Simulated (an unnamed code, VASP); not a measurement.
## One calculation of MnSb, two programs

```
Mn Sb
1.0
     0.00000    3.12082    3.12082
     3.12082    0.00000    3.12082
     3.12082    3.12082    0.00000
Mn Sb
1 1
Direct
  0.00000 0.00000 0.00000
  0.25000 0.25000 0.25000
```

Alike in both runs: task single point; functional r2SCAN; k mesh 10 × 10 × 10; occupations gaussian, width 0.05 eV; collinear spin.

|  | VASP | unnamed code |
| --- | --- | --- |
| version | VASP 6.6.1 | unnamed code |
| potentials or method | VASP PAW PBE potentials, release 64 (Mn_pv, Sb) | scalar-relativistic, plane waves, PAW |
| plane-wave cutoff (eV) | 520 | 500 |
| valence electrons in the cell | 18 | 30 |

The unnamed code gave:

```
gap on the k mesh at the Fermi level (eV)                     : none
pressure (GPa)                                                : -0.9
net moment per atom (μB)                                      : 2.00
size of the moment on the site where the two differ most (μB) : 0.25
```

What did VASP give for the same quantities?

gap on the k mesh at the Fermi level (eV): none; pressure (GPa): -0.8; net moment per atom (μB): 2.00; size of the moment on the site where the two differ most (μB): 0.28.

VASP's potentials were made for PBE, not for r2SCAN. Site moments also hang on the region over which each program counts them. A gap of «none» marks a metal or a gap that the smearing closes. With one functional, cell and mesh, what is left measures potentials, basis and numerics. VASP's potentials hold 18 valence electrons a cell and the unnamed code's 30, so a difference there can come from the potentials and not from the codes. The unnamed code's warnings: stability check not made.

Neither program's run includes spin-orbit coupling.

Cost of the runs:

- unnamed code: 22 s of wall time on 2 threads of an Arm Neoverse V2, started by `dft run input.yaml --threads 2 --pin off --max-ram 2662MiB --backend cpu --events-out ev --progress --plain --runs-dir out`.

Each time is that of a single run on a shared host, so it is rough. A run may also have computed things that aren't shown. The unnamed code was a development build. These times show the scale of the cost.
